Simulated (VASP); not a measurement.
## MgSn2N2: relaxation of cell and atoms with PBE

The system is MgSn2N2.

```xyz
5
Lattice="2.6377 1.5229 4.6790 -2.6377 1.5229 4.6790 0.0000 -3.0458 4.6790" Properties=species:S:1:pos:R:3 pbc="T T T"
Mg    0.0000    0.0000    0.0000
Sn    0.0000    0.0000    4.5269
Sn    0.0000    0.0000    9.5101
N     0.0000    0.0000    2.2369
N     0.0000    0.0000   11.8002
```

The cell was generated, and may not be a known phase.

| Quantity | Value |
| --- | --- |
| Program | VASP 6.6.1 |
| Task | relaxation of cell and atoms |
| Functional | PBE |
| Potentials or basis | VASP PAW PBE potentials, release 64 (Mg, Sn_d, N) |
| Cutoff | 600 eV |
| k mesh | 6 × 6 × 6 |
| Occupations | gaussian, width 0.1 eV |
| Spin | no spin polarisation |
| Dipole correction | no |
| Further INCAR settings | ALGO = Normal; EDIFF = 1e-06; IBRION = 2; EDIFFG = -0.04; NSW = 90; ISIF = 3 |

```yaml
Relaxed_volume: 26.50 Å³/atom
Relaxed_cell: a = 5.259 Å, b = 5.259 Å, c = 5.259 Å, α = 74.80°, β = 74.80°, γ = 74.80°
Space_group_after_relaxing_to_0.1_Å: R-3m (No. 166)
Energy_gained_by_relaxing: 423.8 meV/atom
Ionic_steps: 44
Pressure_after_relaxing: 0.0 GPa
Largest_force_after_relaxing: 0.036 eV/Å
Band_gap_on_the_k_mesh: 0.74 eV (least direct gap 0.95 eV)
```

Forces on the atoms (eV/Å):
```
Mg   0.000  0.000  0.000
Sn   0.000  0.000 -0.008
Sn   0.000  0.000  0.008
N    0.000  0.000 -0.036
N    0.000  0.000  0.036
```

The path:
| step | energy change (eV) | largest force (eV/Å) | pressure (GPa) | volume (Å³) |
| --- | --- | --- | --- | --- |
| 1 | 0.0000 | 2.0294 | -6.51 | 112.77 |
| 3 | -1.2349 | 1.1551 | 3.48 | 101.79 |
| 5 | -1.4983 | 0.3024 | 3.33 | 106.55 |
| 7 | -1.7032 | 1.2560 | 1.34 | 119.47 |
| 9 | -1.9274 | 1.2704 | 1.63 | 147.11 |
| 11 | -1.9719 | 0.2555 | 0.38 | 145.89 |
| 13 | -1.9786 | 0.3016 | 0.54 | 149.39 |
| 15 | -1.9821 | 0.2336 | 0.01 | 150.98 |
| 17 | -1.9848 | 0.1139 | -0.17 | 152.20 |
| 19 | -1.9898 | 0.3123 | 0.14 | 152.17 |
| 21 | -1.9910 | 0.4782 | 0.41 | 152.14 |
| 23 | -1.9919 | 0.4738 | 0.40 | 152.17 |
| 25 | -1.9961 | 0.4546 | 0.37 | 152.31 |
| 27 | -2.0097 | 0.3893 | 0.27 | 152.84 |
| 29 | -2.0264 | 0.3746 | -0.33 | 153.81 |
| 31 | -2.0402 | 0.2724 | -0.91 | 153.56 |
| 33 | -2.0646 | 0.2858 | -0.80 | 149.78 |
| 35 | -2.0849 | 0.1743 | 0.35 | 132.37 |
| 37 | -2.1023 | 0.1095 | -0.15 | 138.45 |
| 39 | -2.1063 | 0.2422 | -0.66 | 137.89 |
| 41 | -2.1169 | 0.0678 | -0.30 | 134.58 |
| 43 | -2.1182 | 0.1490 | -0.14 | 133.07 |
| 44 | -2.1192 | 0.0362 | -0.04 | 132.50 |

Final structure:
```
CELL_PARAMETERS angstrom
3.19424 1.84419 3.74886
-3.19424 1.84419 3.74886
0.00000 -3.68839 3.74886
ATOMIC_POSITIONS crystal
Mg 0.00000 0.00000 0.00000
Sn 0.34276 0.34276 0.34276
Sn 0.65724 0.65724 0.65724
N 0.17220 0.17220 0.17220
N 0.82780 0.82780 0.82780
```

Levels at points of the mesh, in eV from the valence-band top:
```
           k point  band 18  band 19  band 20  band 21  band 22  band 23
(0.00, 0.00, 0.00)    -0.22    -0.04    -0.04     1.61     1.61     1.77
(0.50, 0.00, 0.00)    -0.65    -0.53    -0.29     0.74     1.93     3.22
(0.50, 0.50, 0.00)    -0.58    -0.28    -0.06     1.71     2.11     2.60
(0.50, 0.50, 0.50)    -1.38    -1.38    -0.47     1.94     1.94     3.80
```

Wall time 36 min on 1 thread of Intel(R) Xeon(R) 6975P-C (Granite Rapids), with other jobs on the host, peak memory 0.42 GiB.

Caveat: the volume moved by over 15 % at a fixed basis, so the end points are rough; semilocal functionals underestimate gaps, and a narrow one can read as zero; spin-orbit coupling is left out, which moves the levels of the heavy elements. A k mesh can miss the band edges.
